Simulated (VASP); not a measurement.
# GaO3 (Pm-3m) in VASP: further runs

Runs on GaO3. Level: PBE. Tasks: relaxation of cell and atoms, single point.

All numbers are computed with VASP 6.6.1; they aren't measurements. Logs are shortened: lines on timing, memory, paths and dates and some standing lists are left out, and cuts for length are marked.

## 1. The cell of the first run

Symmetry: Pm-3m, No. 221, cubic system. Conventional cell: a = 3.569 Å, b = 3.569 Å, c = 3.569 Å, α = 90.00°, β = 90.00°, γ = 90.00°. Ga (site symmetry m-3m) has 12 O at 2.52 Å within 3.3 Å. O (site symmetry 4/mmm) has 4 Ga at 2.52 Å and 8 O at 2.52 Å within 3.3 Å.

The cell was generated, and may not be a known phase.

## 2. Relaxation of cell and atoms, PBE

File INCAR:

```
SYSTEM = GaO3
PREC = Accurate ; ENCUT = 600
EDIFF = 1E-7 ; ISMEAR = 0
SIGMA = 0.2 ; LREAL = .False.
LASPH = .True. ; NELM = 120
ALGO = Normal ; ISIF = 3
LWAVE = .False. ; LCHARG = .False.
GGA = PE ; IBRION = 2
NSW = 36 ; EDIFFG = -0.08
GGA_COMPAT = .False. ; NELMIN = 4
```

File KPOINTS:

```
Automatic mesh
0
Gamma
  6 6 6
  0 0 0
```

File POSCAR:

```
GaO3
1.0
    3.5687540400      0.0000000000      0.0000000000
    0.0000000000      3.5687540400      0.0000000000
    0.0000000000      0.0000000000      3.5687540400
Ga O
1 3
Direct
    0.5000000000      0.5000000000      0.5000000000
    0.5000000000      0.0000000000      0.0000000000
    0.0000000000      0.5000000000      0.0000000000
    0.0000000000      0.0000000000      0.5000000000
```

Potentials or basis: VASP PAW PBE potentials, release 64 (Ga_d, O).

On the command line:

```
$ cat potpaw_PBE.64/Ga_d/POTCAR potpaw_PBE.64/O/POTCAR > POTCAR
$ mpirun -np 1 vasp_std > vasp.out
```

OUTCAR:

```text
SYSTEM = GaO3
   PREC = Accurate
   ENCUT = 600
   EDIFF = 1E-7
   ISMEAR = 0
   LREAL = .False.
   LASPH = .True.
   NELM = 120
   ISIF = 3
   GGA = PE
   IBRION = 2
   NSW = 36
   EDIFFG = -0.08
   NELMIN = 4

 ion  position               nearest neighbor table
   1  0.500  0.500  0.500-
   2  0.500  0.000  0.000-
   3  0.000  0.500  0.000-
   4  0.000  0.000  0.500-

  LATTYP: Found a simple cubic cell.
 ALAT       =     3.5687540400

  Lattice vectors:

 A1 = (   3.5687540400,   0.0000000000,   0.0000000000)
 A2 = (   0.0000000000,   3.5687540400,   0.0000000000)
 A3 = (   0.0000000000,   0.0000000000,   3.5687540400)

Analysis of symmetry for initial positions (statically):
=====================================================================
 Subroutine PRICEL returns:
 Original cell was already a primitive cell.

 Routine SETGRP: Setting up the symmetry group for a
 simple cubic supercell.

 Subroutine GETGRP returns: Found 48 space group operations
 (whereof 48 operations were pure point group operations)
 out of a pool of 48 trial point group operations.

The static configuration has the point symmetry O_h .

Analysis of symmetry for dynamics (positions and initial velocities):
=====================================================================
 Subroutine PRICEL returns:
 Original cell was already a primitive cell.

 Routine SETGRP: Setting up the symmetry group for a
 simple cubic supercell.

 Subroutine GETGRP returns: Found 48 space group operations
 (whereof 48 operations were pure point group operations)
 out of a pool of 48 trial point group operations.

The dynamic configuration has the point symmetry O_h .

 Subroutine INISYM returns: Found 48 space group operations
 (whereof 48 operations are pure point group operations),
 and found     1 'primitive' translations

----------------------------------------------------------------------------------------

                                     Primitive cell

  volume of cell :      45.4517

  direct lattice vectors                    reciprocal lattice vectors
     3.568754040  0.000000000  0.000000000     0.280209840  0.000000000  0.000000000
     0.000000000  3.568754040  0.000000000     0.000000000  0.280209840  0.000000000
     0.000000000  0.000000000  3.568754040     0.000000000  0.000000000  0.280209840

  length of vectors
     3.568754040  3.568754040  3.568754040     0.280209840  0.280209840  0.280209840

  position of ions in fractional coordinates (direct lattice)
     0.500000000  0.500000000  0.500000000
     0.500000000  0.000000000  0.000000000
     0.000000000  0.500000000  0.000000000
     0.000000000  0.000000000  0.500000000

  ion indices of the primitive-cell ions
   primitive index   ion index
                 1           1
                 2           2
                 3           3
                 4           4

----------------------------------------------------------------------------------------

 KPOINTS: Automatic mesh

Automatic generation of k-mesh.
 Grid dimensions read from file:
 generate k-points for:    6    6    6

 Generating k-lattice:

  Cartesian coordinates                     Fractional coordinates (reciprocal lattice)
     0.046701640  0.000000000  0.000000000     0.166666667  0.000000000  0.000000000
     0.000000000  0.046701640  0.000000000     0.000000000  0.166666667  0.000000000
     0.000000000  0.000000000  0.046701640     0.000000000  0.000000000  0.166666667

  Length of vectors
     0.046701640  0.046701640  0.046701640

  Shift w.r.t. Gamma in fractional coordinates (k-lattice)
     0.000000000  0.000000000  0.000000000

 Subroutine IBZKPT returns following result:
 ===========================================

 Found     20 irreducible k-points:

 Following reciprocal coordinates:
            Coordinates               Weight
  0.000000  0.000000  0.000000      1.000000
  0.166667  0.000000  0.000000      6.000000
  0.333333  0.000000  0.000000      6.000000
  0.500000  0.000000  0.000000      3.000000
  0.166667  0.166667  0.000000     12.000000
  0.333333  0.166667  0.000000     24.000000
[... 12 lines left out ...]
  0.500000  0.500000  0.333333      6.000000
  0.500000  0.500000  0.500000      1.000000
   k-points           NKPTS =     20   k-points in BZ     NKDIM =     20   number of bands    NBANDS=     19
   number of dos      NEDOS =    301   number of ions     NIONS =      4
   total plane-waves  NPLWV =  27000
   dimension x,y,z NGX =    30 NGY =   30 NGZ =   30
   dimension x,y,z NGXF=    60 NGYF=   60 NGZF=   60
   ions per type =               1   3
   NGX,Y,Z   is equivalent  to a cutoff of  13.98, 13.98, 13.98 a.u.
   NGXF,Y,Z  is equivalent  to a cutoff of  27.95, 27.95, 27.95 a.u.
 SYSTEM =  GaO3
   PREC   = accura    normal or accurate (medium, high low for compatibility)
   ISTART =      0    job   : 0-new  1-cont  2-samecut
   ICHARG =      2    charge: 1-file 2-atom 10-const
   ISPIN  =      1    spin polarized calculation?
   LNONCOLLINEAR =      F non collinear calculations
   LSORBIT =      F    spin-orbit coupling
   LASPH  =      T    aspherical Exc in radial PAW
   ENCUT  =  600.0 eV  44.10 Ry    6.64 a.u.   7.13  7.13  7.13*2*pi/ulx,y,z
   NELM   =    120;   NELMIN=  4; NELMDL= -5     # of ELM steps
   EDIFF  = 0.1E-06   stopping-criterion for ELM
   LREAL  =      F    real-space projection
   EDIFFG = -.8E-01   stopping-criterion for IOM
   NSW    =     36    number of steps for IOM
   IBRION =      2    ionic relax: 0-MD 1-quasi-New 2-CG
   NFREE  =      1    steps in history (QN), initial steepest desc. (CG)
   ISIF   =      3    stress and relaxation
   ISYM   =      2    0-nonsym 1-usesym 2-fastsym
   POTIM  = 0.5000    time-step for ionic-motion
   TEBEG  =    0.0;   TEEND  =   0.0 temperature during run
   PSTRESS=    0.0 pullay stress
   NELECT =      31.0000    total number of electrons
   NUPDOWN=      -1.0000    fix difference up-down
   EMIN   =  10.00;   EMAX   =-10.00  energy-range for DOS
   EFERMI =   0.00;   METHOD = LEGACY
   ISMEAR =     0;   SIGMA  =   0.20  broadening in eV -4-tet -1-fermi 0-gaus
   EFERMI_NEDOS =   21; number of points for ismear=-14 and -15
   IALGO  =     38    algorithm
   IMIX   =      4    mixing-type and parameters
     AMIX     =   0.40;   BMIX     =  1.00
     AMIX_MAG =   1.60;   BMIX_MAG =  1.00
  volume/ion in A,a.u.               =      11.36        76.68
  Fermi-wavevector in a.u.,A,eV,Ry     =   1.441049  2.723188 28.254164  2.076623
  Thomas-Fermi vector in A             =   2.559725
   LORBIT       =      0    0 simple, 1 ext, 2 COOP (PROOUT), +10 PAW based schemes
   GGA     = PE    functional components
   LHFCALC =     F    Hartree Fock is set to
   AEXX    =    0.0000 exact exchange contribution
   IVDW    =     0    specifies the selected vdW correction
   LEPSILON=     F    determine dielectric tensor
   LRPA    =     F    only Hartree local field effects (RPA)
 conjugate gradient relaxation of ions
 non-spin polarized calculation
 Gauss-broadening in eV      SIGMA  =   0.20
  energy-cutoff  :      600.00
  volume of cell :       45.45
 maximum number of plane-waves:      1568
 NGX is ok and might be reduce to    30

--------------------------------------- Ionic step        1  -------------------------------------------

 number of electron      31.0000026 magnetization

 Free energy of the ion-electron system (eV)
  ---------------------------------------------------
  ext. energy  EPLUGINS =         0.00000000
  ---------------------------------------------------
  free energy    TOTEN  =       -14.65953025 eV

  energy without entropy =      -14.51475351  energy(sigma->0) =      -14.58714188

 E-fermi :   2.2147     XC(G=0): -11.1334

 val. band max:        2.2138548760   @ k =   0.5000   0.3333   0.0000
 cond. band min:       2.2160392291   @ k =   0.1667   0.1667   0.0000
 fundamental gap:      0.0021843531
 Fermi energy:         2.2146753037

 k-point     1 :       0.0000    0.0000    0.0000
  band No.  band energies     occupation
      1     -16.2083      2.00000
      2     -13.5755      2.00000
      3     -13.5755      2.00000
      4     -12.1472      2.00000
      5     -12.1472      2.00000
      6     -12.1472      2.00000
[... 11 lines left out ...]
     18       2.4407      0.10999
     19      12.3022      0.00000

 k-point     2 :       0.1667    0.0000    0.0000
  band No.  band energies     occupation
      1     -16.0564      2.00000
      2     -13.7386      2.00000
      3     -13.5306      2.00000
      4     -12.1553      2.00000
      5     -12.1553      2.00000
      6     -12.1468      2.00000
[... 458 lines left out ...]
 VOLUME and BASIS-vectors are now :
 -----------------------------------------------------------------------------
  energy-cutoff  :      600.00
  volume of cell :       36.19
      direct lattice vectors                 reciprocal lattice vectors
     3.307692693  0.000000000 -0.000000000     0.302325546  0.000000000  0.000000000
     0.000000000  3.307692693 -0.000000000    -0.000000000  0.302325546 -0.000000000
    -0.000000000  0.000000000  3.307692693     0.000000000  0.000000000  0.302325546

 POSITION                                       TOTAL-FORCE (eV/Angst)
 -----------------------------------------------------------------------------------
      1.65385      1.65385      1.65385        -0.000000      0.000000      0.000000
      1.65385      0.00000     -0.00000         0.000000     -0.000000      0.000000
      0.00000      1.65385     -0.00000         0.000000      0.000000      0.000000
     -0.00000      0.00000      1.65385         0.000000     -0.000000      0.000000
 -----------------------------------------------------------------------------------
    total drift:                                0.000000     -0.000000      0.000000

  FREE ENERGIE OF THE ION-ELECTRON SYSTEM (eV)
  ---------------------------------------------------
  free  energy   TOTEN  =       -15.4824959718 eV

  energy  without entropy=      -15.3727974769  energy(sigma->0) =      -15.42764672

--------------------------------------- Ionic step        3  -------------------------------------------

 number of electron      30.9999997 magnetization

 Free energy of the ion-electron system (eV)
  ---------------------------------------------------
  ext. energy  EPLUGINS =         0.00000000
  ---------------------------------------------------
  free energy    TOTEN  =       -15.48483000 eV

  energy without entropy =      -15.37649378  energy(sigma->0) =      -15.43066189

 E-fermi :   5.0118     XC(G=0): -12.4479

 val. band max:        5.0078408743   @ k =   0.5000   0.3333   0.1667
 cond. band min:       5.0292369012   @ k =   0.5000   0.0000   0.0000
 fundamental gap:      0.0213960270
 Fermi energy:         5.0117636889

 k-point     1 :       0.0000    0.0000    0.0000
  band No.  band energies     occupation
      1     -15.4625      2.00000
      2     -11.2760      2.00000
      3     -11.2760      2.00000
      4      -9.5528      2.00000
      5      -9.5528      2.00000
      6      -9.5528      2.00000
[... 11 lines left out ...]
     18       5.3117      0.03395
     19      17.2825      0.00000

 k-point     2 :       0.1667    0.0000    0.0000
  band No.  band energies     occupation
      1     -15.2368      2.00000
      2     -11.5516      2.00000
      3     -11.1828      2.00000
      4      -9.5750      2.00000
      5      -9.5750      2.00000
      6      -9.5519      2.00000
[... 420 lines left out ...]
 VOLUME and BASIS-vectors are now :
 -----------------------------------------------------------------------------
  energy-cutoff  :      600.00
  volume of cell :       35.77
      direct lattice vectors                 reciprocal lattice vectors
     3.294957560  0.000000000 -0.000000000     0.303494046  0.000000000  0.000000000
     0.000000000  3.294957560 -0.000000000    -0.000000000  0.303494046 -0.000000000
    -0.000000000  0.000000000  3.294957560     0.000000000  0.000000000  0.303494046

 POSITION                                       TOTAL-FORCE (eV/Angst)
 -----------------------------------------------------------------------------------
      1.64748      1.64748      1.64748        -0.000000      0.000000      0.000000
      1.64748      0.00000     -0.00000         0.000000     -0.000000      0.000000
      0.00000      1.64748     -0.00000         0.000000     -0.000000      0.000000
     -0.00000      0.00000      1.64748         0.000000      0.000000      0.000000
 -----------------------------------------------------------------------------------
    total drift:                                0.000000     -0.000000      0.000000

  FREE ENERGIE OF THE ION-ELECTRON SYSTEM (eV)
  ---------------------------------------------------
  free  energy   TOTEN  =       -15.4848300020 eV

  energy  without entropy=      -15.3764937787  energy(sigma->0) =      -15.43066189

 reached required accuracy - stopping structural energy minimisation
```

It took 1.8 min on 1 thread of Intel Xeon (Emerald Rapids), shared host; peak memory 0.18 GiB.

What came out:

```
Free energy                           : -15.4848 eV
Relaxed volume                        : 8.94 Å³/atom
Relaxed cell                          : a = 3.295 Å, b = 3.295 Å, c = 3.295 Å, α = 90.00°, β = 90.00°, γ = 90.00°
Space group after relaxing (to 0.1 Å) : Pm-3m (No. 221)
Energy gained by relaxing             : 206.3 meV/atom
Ionic steps                           : 3
Pressure after relaxing               : 0.0 GPa
Band gap on the k mesh                : zero (an odd number of electrons rules out a gap without spin polarisation)
```

Step by step:
```csv
step,energy change (eV),largest force (eV/Å),pressure (GPa),volume (Å³)
1,0.0000,0.0000,-21.38,45.45
2,-0.8230,0.0000,-1.90,36.19
3,-0.8253,0.0000,0.03,35.77
```

Final structure:
```yaml
crystal:
  lattice:
    - [3.29496, 0.00000, 0.00000]
    - [0.00000, 3.29496, 0.00000]
    - [0.00000, 0.00000, 3.29496]
  atoms:
    - { symbol: Ga, position: [0.50000, 0.50000, 0.50000] }
    - { symbol: O, position: [0.50000, 0.00000, 0.00000] }
    - { symbol: O, position: [0.00000, 0.50000, 0.00000] }
    - { symbol: O, position: [0.00000, 0.00000, 0.50000] }
```

Levels at points of the mesh, in eV from the Fermi level:
```tsv
k point	band 13	band 14	band 15	band 16	band 17	band 18
(0.00, 0.00, 0.00)	-1.44	-1.44	-1.20	0.30	0.30	0.30
(0.50, 0.00, 0.00)	-2.99	-2.19	-1.83	0.02	0.02	3.94
(0.50, 0.50, 0.00)	-2.29	-2.29	-1.95	0.39	0.65	3.32
(0.50, 0.50, 0.50)	-1.55	0.38	0.38	0.38	0.70	0.70
```

Caveat: the volume moved by over 15 % at a fixed basis, so the end points are rough; an odd number of electrons without spin polarisation forces a metal; a magnetic or distorted state may lie lower.

## 3. Single point, PBE

This run uses another cell than the first one, of 14.37 Å³/atom.

File INCAR:

```
ALGO = Normal
EDIFF = 1E-6
ENCUT = 600
GGA = PE
GGA_COMPAT = F
ISIF = 2
ISMEAR = 0
LASPH = T
LCHARG = T
LELF = T
LREAL = F
LVHAR = T
LWAVE = F
NBANDS = 24
NELM = 120
PREC = Accurate
SIGMA = 0.2
```

File KPOINTS:

```
k-points
0
Gamma
  5 5 5
```

File POSCAR:

```
GaO3
1.0
    3.8590541055      0.0000000000      0.0000000000
    0.0000000000      3.8590541055      0.0000000000
    0.0000000000      0.0000000000      3.8590541055
Ga O
1 3
Direct
    0.0000000000      0.0000000000      0.0000000000
    0.5000000000      0.0000000000      0.0000000000
    0.0000000000      0.5000000000      0.0000000000
    0.0000000000      0.0000000000      0.5000000000
```

Potentials or basis: VASP PAW PBE potentials, release 64 (Ga_d, O).

On the command line:

```
$ cat potpaw_PBE.64/Ga_d/POTCAR potpaw_PBE.64/O/POTCAR > POTCAR
$ mpirun -np 1 vasp_std > vasp.out
```

OUTCAR:

```text
EDIFF = 1E-6
   ENCUT = 600
   GGA = PE
   ISIF = 2
   ISMEAR = 0
   LASPH = T
   LREAL = F
   NELM = 120
   PREC = Accurate

 ion  position               nearest neighbor table
   1  0.000  0.000  0.000-   2 1.93   3 1.93   4 1.93   4 1.93   3 1.93   2 1.93
   2  0.500  0.000  0.000-   1 1.93   1 1.93
   3  0.000  0.500  0.000-   1 1.93   1 1.93
   4  0.000  0.000  0.500-   1 1.93   1 1.93

[... 451 lines left out ...]

  FORCE on cell =-STRESS in cart. coord.  units (eV):
  Direction    XX          YY          ZZ          XY          YZ          ZX
  --------------------------------------------------------------------------------------
  -------------------------------------------------------------------------------------
  Total        0.1961011      0.1961011      0.1961011      0.0000000      0.0000000      0.0000000
  in kB        5.4669856      5.4669856      5.4669856      0.0000000      0.0000000      0.0000000
  external PRESSURE =       5.4669856 kB  Pullay stress =       0.0000000 kB

 VOLUME and BASIS-vectors are now :
 -----------------------------------------------------------------------------
  energy-cutoff  :      600.00
  volume of cell :       57.47
      direct lattice vectors                 reciprocal lattice vectors
     3.859054105  0.000000000  0.000000000     0.259130858  0.000000000  0.000000000
     0.000000000  3.859054105  0.000000000     0.000000000  0.259130858  0.000000000
     0.000000000  0.000000000  3.859054105     0.000000000  0.000000000  0.259130858

 POSITION                                       TOTAL-FORCE (eV/Angst)
 -----------------------------------------------------------------------------------
      0.00000      0.00000      0.00000         0.000000      0.000000      0.000000
      1.92953      0.00000      0.00000         0.000000      0.000000      0.000000
      0.00000      1.92953      0.00000         0.000000      0.000000      0.000000
      0.00000      0.00000      1.92953         0.000000      0.000000      0.000000
 -----------------------------------------------------------------------------------
    total drift:                                0.000000      0.000000     -0.000000

  FREE ENERGIE OF THE ION-ELECTRON SYSTEM (eV)
  ---------------------------------------------------
  free  energy   TOTEN  =       -17.6944897677 eV

  energy  without entropy=      -17.5308810737  energy(sigma->0) =      -17.61268542
```

stdout:

```text
POSCAR found type information on POSCAR GaO
 POSCAR found :  2 types and       4 ions
 scaLAPACK will be used
 LDA part: xc-table for (Slater+PW92), standard interpolation
 POSCAR, INCAR and KPOINTS ok, starting setup
 FFT: planning ... GRIDC
 FFT: planning ... GRID_SOFT
 FFT: planning ... GRID
 WAVECAR not read
 entering main loop
```

It took 15 s on 1 thread of Intel Xeon 8481C, shared host; peak memory 0.18 GiB.

Results:

| Item | Value |
| --- | --- |
| Free energy | -17.6945 eV |
| Pressure | 0.5 GPa |
| Band gap on the k mesh | zero (an odd number of electrons rules out a gap without spin polarisation) |

Levels at points of the mesh, in eV from the Fermi level:
```tsv
k point	band 12	band 13	band 14	band 15	band 16	band 17	band 18	band 19	band 20	band 21
(0.00, 0.00, 0.00)	-0.28	-0.28	-0.28	-0.14	-0.14	-0.14	4.71	8.77	15.57	15.57
```

Caveat: an odd number of electrons without spin polarisation forces a metal; a magnetic or distorted state may lie lower.

(Part 1 of 2 ends here.)

The gap in the log of VASP goes by the Fermi energy; the results here count the filled bands.